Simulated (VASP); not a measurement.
# Cs2NiRhBr6 (a cell with a defect) in VASP: single point with PBE+U

Aim: the single point of Cs2NiRhBr6 (a cell with a defect) with PBE+U.

Everything below comes from runs of VASP 6.6.1. Logs are shortened: lines on timing, memory, paths and dates and some standing lists are left out, and cuts for length are marked.

### 1 The cell of the first run

The cell holds a defect, 10 atoms: a = 7.207 Å, b = 7.482 Å, c = 6.069 Å, α = 87.64°, β = 88.84°, γ = 118.99°.

### 2 Single point, PBE+U, collinear spin, ferrimagnetic start

The input, INCAR:

```
PREC     = Accurate       # precision mode
ENCUT    = 520            # plane-wave cutoff, eV
EDIFF    = 1E-7           # SCF threshold, eV
ISMEAR   = -5             # smearing method
SIGMA    = 0.1            # smearing width, eV
LREAL    = F              # projectors in reciprocal space
LASPH    = T              # aspherical terms in the spheres
NELM     = 150            # most SCF steps
ALGO     = Normal         # electronic algorithm
ISIF     = 2              # what is computed and relaxed
LWAVE    = F              # write WAVECAR
LCHARG   = F              # write CHGCAR
ISPIN    = 2              # spin polarisation
MAGMOM   = 0 0 1 -2 0 0 0 0 0 0 # initial moments
LORBIT   = 11             # projections on sites
LMAXMIX  = 4              # l up to which the mixer works
LDAU     = T              # DFT+U
LDAUTYPE = 2            
LDAUL    = -1 2 2 -1      # shell
LDAUU    = 0 2.77 6.66 0  # U, eV
LDAUJ    = 0 0 0 0      
LDAUPRINT= 1            
GGA      = PE             # functional
NELECT   = 86.0         
NBANDS   = 58             # bands
```

The input, KPOINTS:

```
regular mesh
0
Gamma
  3 3 3
```

The input, POSCAR:

```
Cs2NiRhBr6
1.0
    7.2068010000     -0.0141350000      0.0737480000
   -3.6156410000      6.5492000000      0.1504650000
    0.0615520000      0.1805470000      6.0661300000
Cs Rh Ni Br
2 1 1 6
Direct
    0.3307510000      0.6703930000      0.7341500000
    0.6791550000      0.3476430000      0.2481900000
    0.9990550000      0.9977800000      0.9982090000
    0.9982660000      0.0147360000      0.4850490000
    0.1631060000      0.3336140000      0.2382640000
    0.8213110000      0.1455930000      0.7458100000
    0.6686490000      0.8314120000      0.2535680000
    0.8535940000      0.6886900000      0.7434000000
    0.1667400000      0.8495640000      0.2571000000
    0.3105950000      0.1724780000      0.7543020000
```

Potentials or basis: VASP PAW PBE potentials, release 64 (Cs_sv, Rh_pv, Ni, Br).

Launch:

```sh
$ cat potpaw_PBE.64/Cs_sv/POTCAR potpaw_PBE.64/Rh_pv/POTCAR potpaw_PBE.64/Ni/POTCAR potpaw_PBE.64/Br/POTCAR > POTCAR
$ mpirun -np 1 vasp_std > vasp.out
```

OUTCAR:

```text
PREC = Accurate
   ENCUT = 520
   EDIFF = 1E-7
   ISMEAR = -5
   LREAL = F
   LASPH = T
   NELM = 150
   ISIF = 2
   ISPIN = 2
   LORBIT = 11
   GGA = PE
   NELECT = 86.0

 ion  position               nearest neighbor table
   1  0.331  0.670  0.734-
   2  0.679  0.348  0.248-
   3  0.999  0.998  0.998-  10 2.41   9 2.53   7 2.54   6 2.55   8 2.62   5 2.71   4 2.96   4 3.11

   4  0.998  0.015  0.485-   5 2.50   6 2.52   9 2.54   7 2.58   8 2.58  10 2.62   3 2.96   3 3.11

   5  0.163  0.334  0.238-   4 2.50   3 2.71
   6  0.821  0.146  0.746-   4 2.52   3 2.55
   7  0.669  0.831  0.254-   3 2.54   4 2.58
   8  0.854  0.689  0.743-   4 2.58   3 2.62
   9  0.167  0.850  0.257-   3 2.53   4 2.54
  10  0.311  0.172  0.754-   3 2.41   4 2.62

  LATTYP: Found a triclinic cell.
 ALAT       =     7.4601458544
 B/A-ratio  =     0.9660926646
 C/A-ratio  =     0.8135401744
 COS(alpha) =     0.0203104257
 COS(beta)  =     0.0609815162
 COS(gamma) =     0.4799427013

  Lattice vectors:

 A1 = (  -3.5911600000,  -6.5350650000,  -0.2242130000)
 A2 = (  -7.2068010000,   0.0141350000,  -0.0737480000)
 A3 = (  -0.0615520000,  -0.1805470000,  -6.0661300000)

Analysis of symmetry for initial positions (statically):
=====================================================================
 Subroutine PRICEL returns:
 Original cell was already a primitive cell.

 Routine SETGRP: Setting up the symmetry group for a
 triclinic supercell.

 Subroutine GETGRP returns: Found  1 space group operations
 (whereof  1 operations were pure point group operations)
 out of a pool of  2 trial point group operations.

The static configuration has the point symmetry C_1 .

Analysis of symmetry for dynamics (positions and initial velocities):
=====================================================================
 Subroutine PRICEL returns:
 Original cell was already a primitive cell.

 Routine SETGRP: Setting up the symmetry group for a
 triclinic supercell.

 Subroutine GETGRP returns: Found  1 space group operations
 (whereof  1 operations were pure point group operations)
 out of a pool of  2 trial point group operations.

The dynamic configuration has the point symmetry C_1 .

Analysis of structural, dynamic, and magnetic symmetry:
=====================================================================
 Subroutine PRICEL returns:
 Original cell was already a primitive cell.

 Routine SETGRP: Setting up the symmetry group for a
 triclinic supercell.

 Subroutine GETGRP returns: Found  1 space group operations
 (whereof  1 operations were pure point group operations)
 out of a pool of  2 trial point group operations.

The overall configuration has the point symmetry C_1 .

 Subroutine INISYM returns: Found  1 space group operations
 (whereof  1 operations are pure point group operations),
 and found     1 'primitive' translations

----------------------------------------------------------------------------------------

                                     Primitive cell

  volume of cell :     285.7301

  direct lattice vectors                    reciprocal lattice vectors
     7.206801000 -0.014135000  0.073748000     0.138946255  0.076793474 -0.003695478
    -3.615641000  6.549200000  0.150465000     0.000346690  0.152986495 -0.004556874
     0.061552000  0.180547000  6.066130000    -0.001697816 -0.004728299  0.165007704

  length of vectors
     7.207192187  7.482480885  6.069128360     0.158798476  0.153054739  0.165084166

  position of ions in fractional coordinates (direct lattice)
[... 162 lines left out ...]
  o =  0.9337  v = -0.0677 -0.7924  0.0407  0.1700  0.5804  0.0000  0.0000  0.0000  0.0000  0.0000      0.0000  0.0000  0.0000  0.0000  0.0000  0.0000  0.0000  0.0000  0.0000  0.0000

atom =   4  type =  3  l = 2

 onsite density matrix

spin component  1

  0.9638  0.0204  0.0011 -0.0005  0.0153
  0.0204  0.3869 -0.0183  0.0739 -0.4204
  0.0011 -0.0183  0.9587  0.0009 -0.0095
 -0.0005  0.0739  0.0009  0.9401  0.0552
  0.0153 -0.4204 -0.0095  0.0552  0.6437

spin component  2

  0.9719  0.0001  0.0006  0.0116 -0.0007
  0.0001  0.9848 -0.0015 -0.0020  0.0183
  0.0006 -0.0015  0.9635 -0.0002  0.0018
  0.0116 -0.0020 -0.0002  0.9738 -0.0030
 -0.0007  0.0183  0.0018 -0.0030  0.9724

 occupancies and eigenvectors

  o =  0.0648  v =  0.0283 -0.7988 -0.0228  0.1048 -0.5912  0.0000  0.0000  0.0000  0.0000  0.0000      0.0000  0.0000  0.0000  0.0000  0.0000  0.0000  0.0000  0.0000  0.0000  0.0000
  o =  0.9493  v = -0.1385  0.1670  0.1749  0.9579 -0.0693  0.0000  0.0000  0.0000  0.0000  0.0000      0.0000  0.0000  0.0000  0.0000  0.0000  0.0000  0.0000  0.0000  0.0000  0.0000
  o =  0.9533  v = -0.0358 -0.4931 -0.4392  0.2131  0.7192  0.0000  0.0000  0.0000  0.0000  0.0000      0.0000  0.0000  0.0000  0.0000  0.0000  0.0000  0.0000  0.0000  0.0000  0.0000
  o =  0.9581  v =  0.0000  0.0000  0.0000  0.0000  0.0000 -0.0096 -0.5310 -0.3891  0.0794  0.7485      0.0000  0.0000  0.0000  0.0000  0.0000  0.0000  0.0000  0.0000  0.0000  0.0000
  o =  0.9609  v = -0.0818 -0.3013  0.8771 -0.0939  0.3527  0.0000  0.0000  0.0000  0.0000  0.0000      0.0000  0.0000  0.0000  0.0000  0.0000  0.0000  0.0000  0.0000  0.0000  0.0000
  o =  0.9610  v =  0.0000  0.0000  0.0000  0.0000  0.0000  0.7161 -0.0333 -0.1976 -0.6670 -0.0463      0.0000  0.0000  0.0000  0.0000  0.0000  0.0000  0.0000  0.0000  0.0000  0.0000
  o =  0.9647  v =  0.0000  0.0000  0.0000  0.0000  0.0000  0.1492 -0.2339  0.8997 -0.1166  0.3160      0.0000  0.0000  0.0000  0.0000  0.0000  0.0000  0.0000  0.0000  0.0000  0.0000
  o =  0.9649  v =  0.9859  0.0035  0.0820  0.1315  0.0627  0.0000  0.0000  0.0000  0.0000  0.0000      0.0000  0.0000  0.0000  0.0000  0.0000  0.0000  0.0000  0.0000  0.0000  0.0000
  o =  0.9840  v =  0.0000  0.0000  0.0000  0.0000  0.0000 -0.6759 -0.1846 -0.0046 -0.7104 -0.0667      0.0000  0.0000  0.0000  0.0000  0.0000  0.0000  0.0000  0.0000  0.0000  0.0000
  o =  0.9985  v =  0.0000  0.0000  0.0000  0.0000  0.0000 -0.0898  0.7925 -0.0045 -0.1747  0.5773      0.0000  0.0000  0.0000  0.0000  0.0000  0.0000  0.0000  0.0000  0.0000  0.0000

 number of electron      86.0000004 magnetization      -0.0000025

 Free energy of the ion-electron system (eV)
  ---------------------------------------------------
  ext. energy  EPLUGINS =         0.00000000
  ---------------------------------------------------
  free energy    TOTEN  =       -25.63376269 eV

  energy without entropy =      -25.63376269  energy(sigma->0) =      -25.63376269

 E-fermi :   3.0267     XC(G=0):  -9.0216

 val. band max:        2.9189209787   @ k =   0.3333   0.0000  -0.0000
 cond. band min:       3.6788754814   @ k =   0.3333   0.0000   0.3333
 fundamental gap:      0.7599545027
 Fermi energy:         3.0267165780

 spin component 1

 k-point     1 :       0.0000    0.0000    0.0000
  band No.  band energies     occupation
      1     -43.2932      1.00000
      2     -43.1792      1.00000
      3     -42.9583      1.00000
      4     -18.7334      1.00000
      5     -18.6661      1.00000
      6     -12.7256      1.00000
[... 801 lines left out ...]
     54       8.8586      0.00000
     55       8.9702      0.00000
 Fermi energy:         3.0267165780

 spin component 2

 k-point     1 :       0.0000    0.0000    0.0000
  band No.  band energies     occupation
      1     -42.9029      1.00000
      2     -42.5828      1.00000
      3     -42.0249      1.00000
      4     -18.7318      1.00000
      5     -18.6646      1.00000
      6     -12.7129      1.00000
[... 801 lines left out ...]
     54       8.8343      0.00000
     55       8.9748      0.00000
 [bands above 55 left out]

------------------------ aborting loop because EDIFF is reached ----------------------------------------

  FORCE on cell =-STRESS in cart. coord.  units (eV):
  Direction    XX          YY          ZZ          XY          YZ          ZX
  --------------------------------------------------------------------------------------
  -------------------------------------------------------------------------------------
  Total       15.9359859     14.6042262     16.1899571      0.2159517      0.2408544     -0.7360671
  in kB       89.3580060     81.8904168     90.7821011      1.2109080      1.3505452     -4.1273558
  external PRESSURE =      87.3435080 kB  Pullay stress =       0.0000000 kB

 VOLUME and BASIS-vectors are now :
 -----------------------------------------------------------------------------
  energy-cutoff  :      520.00
  volume of cell :      285.73
      direct lattice vectors                 reciprocal lattice vectors
     7.206801000 -0.014135000  0.073748000     0.138946255  0.076793474 -0.003695478
    -3.615641000  6.549200000  0.150465000     0.000346690  0.152986495 -0.004556874
     0.061552000  0.180547000  6.066130000    -0.001697816 -0.004728299  0.165007704

 POSITION                                       TOTAL-FORCE (eV/Angst)
 -----------------------------------------------------------------------------------
      0.00494      4.51841      4.57871         0.037036     -0.043180      0.180765
      3.65286      2.31199      1.60795        -0.081270     -0.069244     -0.062666
      3.65382      6.70076      6.27907        -0.756632     -0.040934      0.509367
      7.17088      0.16997      3.01821         0.046359     -0.118672      0.104005
     -0.01609      2.22562      1.50757        -0.040941      0.645702      0.063827
      5.43852      1.07656      4.60666        -0.526233      0.406057      0.217595
      1.82834      5.48141      1.71259        -0.271626     -0.139775     -0.431246
      3.70738      4.63252      4.67614        -0.127663     -0.964845     -0.011520
     -1.85423      5.60803      1.69973         0.635819     -0.172471     -0.334730
      1.66121      1.26139      4.62455         1.085151      0.497362     -0.235397
 -----------------------------------------------------------------------------------
    total drift:                               -0.001057     -0.000512      0.000004

  FREE ENERGIE OF THE ION-ELECTRON SYSTEM (eV)
  ---------------------------------------------------
  free  energy   TOTEN  =       -25.6337626945 eV

  energy  without entropy=      -25.6337626945  energy(sigma->0) =      -25.63376269

 total charge

# of ion       s       p       d       tot
------------------------------------------
    1        1.834   4.722   0.039   6.596
    2        1.834   4.722   0.036   6.592
    3        0.265   6.208   7.295  13.767
    4        0.275   0.292   8.727   9.293
    5        1.610   3.303   0.020   4.933
    6        1.610   3.288   0.026   4.924
    7        1.610   3.284   0.026   4.920
    8        1.611   3.304   0.021   4.936
    9        1.610   3.289   0.027   4.926
   10        1.610   3.290   0.033   4.933
--------------------------------------------------
tot         13.868  35.702  16.249  65.820

 magnetization (x)

# of ion       s       p       d       tot
------------------------------------------
    1        0.000   0.001   0.001   0.002
    2        0.000   0.001   0.001   0.002
    3        0.006   0.004   0.781   0.791
    4       -0.005  -0.004  -0.972  -0.981
    5        0.004   0.045   0.001   0.051
    6        0.001   0.007   0.001   0.010
    7       -0.000  -0.008   0.001  -0.008
    8        0.005   0.048   0.002   0.055
    9        0.001   0.006   0.002   0.009
   10        0.000  -0.008   0.001  -0.007
--------------------------------------------------
tot          0.012   0.092  -0.181  -0.076
```

It took 27 min on 1 thread of Intel Xeon Platinum 8488C (Sapphire Rapids), shared host; peak memory 0.69 GiB.

Results:

* Free energy: -25.6338 eV
* Largest force: 1.217 eV/Å
* Net moment: 0.00 μB per cell
* Site moments: Cs +0.00; Rh +0.79; Ni -0.98; Br +0.05, +0.01, -0.01, +0.06 (each value once) μB
* Valence electrons inside the program's atomic spheres: Cs 6.60, 6.59; Rh 13.77; Ni 9.29; Br 4.93, 4.92, 4.94 (each value once)

Forces in eV/Å, atoms in the order of the input:
```
Cs   0.037 -0.043  0.181
Cs  -0.081 -0.069 -0.063
Rh  -0.757 -0.041  0.509
Ni   0.046 -0.119  0.104
Br  -0.041  0.646  0.064
Br  -0.526  0.406  0.218
Br  -0.272 -0.140 -0.431
Br  -0.128 -0.965 -0.012
Br   0.636 -0.172 -0.335
Br   1.085  0.497 -0.235
```

Eigenvalues of the final occupation matrices:
```tsv
site	spin	trace	eigenvalues
site 3 d	1	4.06	0.44 0.89 0.90 0.90 0.93
site 3 d	2	3.28	0.25 0.36 0.89 0.89 0.89
site 4 d	1	3.89	0.06 0.95 0.95 0.96 0.96
site 4 d	2	4.87	0.96 0.96 0.96 0.98 1.00
```

Caveat: the cell carries a net charge on a neutralising background, which shifts energy and pressure; the cell is charged against a uniform background, so pressure and absolute levels hang on convention; spin-orbit coupling is left out, which moves the levels of the heavy elements.
